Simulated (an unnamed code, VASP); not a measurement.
ZnCd3Te2 in VASP and in the unnamed code

The input INCAR:

```
PREC = Accurate ; ENCUT = 600
EDIFF = 1E-7 ; ISMEAR = 0
SIGMA = 0.1 ; LREAL = False
LASPH = True ; NELM = 80
ALGO = Fast ; ISIF = 3
LWAVE = False ; LCHARG = False
GGA = PE ; IBRION = 2
NSW = 90 ; EDIFFG = -0.04
```

The input KPOINTS:

```
regular mesh
0
Gamma
  3 3 4
```

POSCAR

```
ZnCd3Te2
1.0
    6.1970214000      0.0000000000      0.0000000000
   -3.0985107000      5.3667779600      0.0000000000
    0.0000000000      0.0000000000      4.3525991500
Zn Cd Te
1 3 2
Direct
    0.0000000000      0.0000000000      0.8888130200
    0.5000000000      0.5000000000      0.4595159900
    0.5000000000      0.0000000000      0.4595159900
    0.0000000000      0.5000000000      0.4595159900
    0.6666666700      0.3333333300      0.9631379800
    0.3333333300      0.6666666700      0.9631379800
```

Input for the unnamed code:

```yaml
crystal:
  lattice:
    - [6.1970214, 0.0, 0.0]
    - [-3.0985107, 5.36677796, 0.0]
    - [0.0, 0.0, 4.35259915]
  atoms:
    - { symbol: Zn, position: [0.0, 0.0, 0.88881302] }
    - { symbol: Cd, position: [0.5, 0.5, 0.45951599] }
    - { symbol: Cd, position: [0.5, 0.0, 0.45951599] }
    - { symbol: Cd, position: [0.0, 0.5, 0.45951599] }
    - { symbol: Te, position: [0.66666667, 0.33333333, 0.96313798] }
    - { symbol: Te, position: [0.33333333, 0.66666667, 0.96313798] }
basis:
  ecutwfc: 420
kpoints:
  mp_grid: { grid: [3, 3, 4] }
hamiltonian:
  xc: pbe
scf:
  occupations: { method: gaussian, width: 0.1 }
  lower_state_search: "off"
output:
  forces: true
  stress: true
  eigenvalues: true
relax:
  adjacent_minimum: "off"
  f_tol: 0.04
  max_steps: 70
  cell: { stress_tol: 0.4 }
```

Change from the starting cell: species swapped into the ErCo3Ge2 type (P6mm, No. 183).

Alike in both runs: task relaxation of cell and atoms; functional PBE; k mesh 3 × 3 × 4; occupations gaussian, width 0.1 eV; no spin polarisation.

|  | VASP | unnamed code |
| --- | --- | --- |
| version | VASP 6.6.1 | unnamed code |
| potentials or method | VASP PAW PBE potentials, release 64 (Zn, Cd, Te), cutoff 600 eV | scalar-relativistic, plane waves, PAW |
| valence electrons in the cell | 60 | 104 |

The unnamed code gave:

| Item | Value |
| --- | --- |
| gap on the k mesh at the Fermi level, each at its own relaxed structure (eV) | none |
| relaxed volume (Å³/atom) | 34.46 |
| relaxed cell length with the largest relative difference (Å) | 7.435 |

Problem. Which values does VASP return?

Solution. gap on the k mesh at the Fermi level, each at its own relaxed structure (eV): none; relaxed volume (Å³/atom): 34.37; relaxed cell length with the largest relative difference (Å): 7.416.

A gap of «none» marks a metal or a gap that the smearing closes. VASP's potentials hold 60 valence electrons a cell and the unnamed code's 104, so a difference there can come from the potentials and not from the codes.

The k mesh is coarse, so the values compare programs but aren't converged. Spin-orbit coupling is off throughout. Noted on VASP's run: the volume moved by over 15 %.

Run times:

|  | VASP | unnamed code |
| --- | --- | --- |
| wall time | not given | 7.4 min |
| run on | 1 core | 1 thread |
| processor | Intel Xeon Platinum 8488C (Sapphire Rapids) | Intel Xeon at 2.5 GHz (Skylake/Cascade Lake) |
| launch command | `mpirun -np 1 vasp_std > vasp.out` | `dft run input.yaml --threads 1 --pin off --max-ram 2560MiB --backend cpu --events-out ev --progress --plain --runs-dir out` |

Each time is that of a single run on a host shared with other jobs, which can slow it. The unnamed code's time covers its whole relaxation, of 18 steps. The unnamed code was a development build.
